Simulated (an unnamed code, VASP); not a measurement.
# Nb3MoS8: VASP beside the unnamed code

```
CELL_PARAMETERS angstrom
3.30778 -0.00065 0.01067
-1.65442 2.86501 -0.00388
0.08925 0.01442 27.50669
ATOMIC_POSITIONS crystal
Nb 0.65654 0.32637 0.99896
Nb 0.35523 0.67557 0.25065
Nb 0.31256 0.64376 0.75144
Mo 0.67567 0.35426 0.49895
S 0.69172 0.34272 0.19342
S 0.64907 0.31104 0.69414
S 0.32010 0.65905 0.05625
S 0.33930 0.68710 0.55432
S 0.68499 0.34173 0.30795
S 0.64230 0.30989 0.80868
S 0.32659 0.66022 0.94166
S 0.34593 0.68829 0.44359
```

Change from the starting cell: cell x1, atoms moved at random (sigma 0.1 Å) and cell strained at random (1.5 %), then relaxed without symmetry.

Alike in both runs: functional PBE; k mesh 6 × 6 × 1; occupations gaussian, width 0.2 eV; no spin polarisation.

The unnamed code relaxed the structure, and its values are those at the end. VASP's run is a single point on that final structure, the one shown.

```csv
,VASP,unnamed code
version,VASP 6.6.1,unnamed code
potentials or method,"VASP PAW PBE potentials, release 64 (Nb_sv, Mo_sv, S)","scalar-relativistic, plane waves, PAW"
plane-wave cutoff (eV),500,420
valence electrons in the cell,101,101
```

```tsv
	VASP	unnamed code	unnamed code less VASP
gap on the k mesh at the Fermi level (eV)	none	none	-
pressure (GPa)	-0.2	0.1	+0.27
rms of the force components (eV/Å)	0.012	0.005	-0.0068
```

A gap of «none» marks a metal or a gap that the smearing closes.

The k mesh is coarse, so the values compare programs but aren't converged.

How long it took:

- unnamed code: 100 s of wall time on 4 threads of an Intel Xeon at 2.5 GHz (Skylake/Cascade Lake), started by `dft run input.yaml --threads 4 --pin off --max-ram 8192MiB --backend cpu --events-out ev --progress --plain --runs-dir out`.

Each run was timed once on a shared host, so it is rough. The unnamed code's time covers its whole relaxation, of 5 steps. The unnamed code was a development build.
